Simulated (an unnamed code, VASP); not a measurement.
Two plane-wave programs on HfSiO4

```xyz
6
Lattice="3.6132 0.0000 0.0000 -1.8066 3.1291 0.0000 0.0000 0.0000 5.5477" Properties=species:S:1:pos:R:3 pbc="T T T"
Hf    0.0000    0.0000    2.7739
Si    0.0000    0.0000    0.0000
O     1.8066    1.0430    1.5183
O     0.0000    2.0861    4.0294
O     0.0000    2.0861    1.5183
O     1.8066    1.0430    4.0294
```

Change from the starting cell: species swapped into the MgAlB4 type (P6/mmm, No. 191).

Alike in both runs: functional PBE; k mesh 6 × 6 × 4; occupations gaussian, width 0.1 eV; no spin polarisation.

The unnamed code relaxed the structure, and its values are those at the end. VASP's run is a single point on that final structure, the one shown.

|  | VASP | unnamed code |
| --- | --- | --- |
| version | VASP 6.6.1 | unnamed code |
| potentials or method | VASP PAW PBE potentials, release 64 (Hf_pv, Si, O) | scalar-relativistic, plane waves, PAW |
| plane-wave cutoff (eV) | 520 | 420 |
| valence electrons in the cell | 38 | 54 |

VASP gave:

```
gap on the k mesh at the Fermi level (eV) : none
pressure (GPa)                            : -1.5
rms of the force components (eV/Å)        : 0.024
```

**Question.** What did the unnamed code give for the same quantities?

**Answer.** gap on the k mesh at the Fermi level (eV): none; pressure (GPa): 0.0; rms of the force components (eV/Å): 0.005.

A gap of «none» marks a metal or a gap that the smearing closes. VASP's potentials hold 38 valence electrons a cell and the unnamed code's 54, so a difference there can come from the potentials and not from the codes.

Neither program's run includes spin-orbit coupling.

Time and hardware:

- unnamed code: 54 s of wall time on 1 thread of an Intel Xeon Platinum 8259CL (Skylake/Cascade Lake), started by `dft run input.yaml --threads 1 --pin off --max-ram 2560MiB --backend cpu --events-out ev --progress --plain --runs-dir out`.

Each time is that of a single run on a host shared with other jobs, which can slow it. The unnamed code's time covers its whole relaxation, of 11 steps. The unnamed code was a development build.
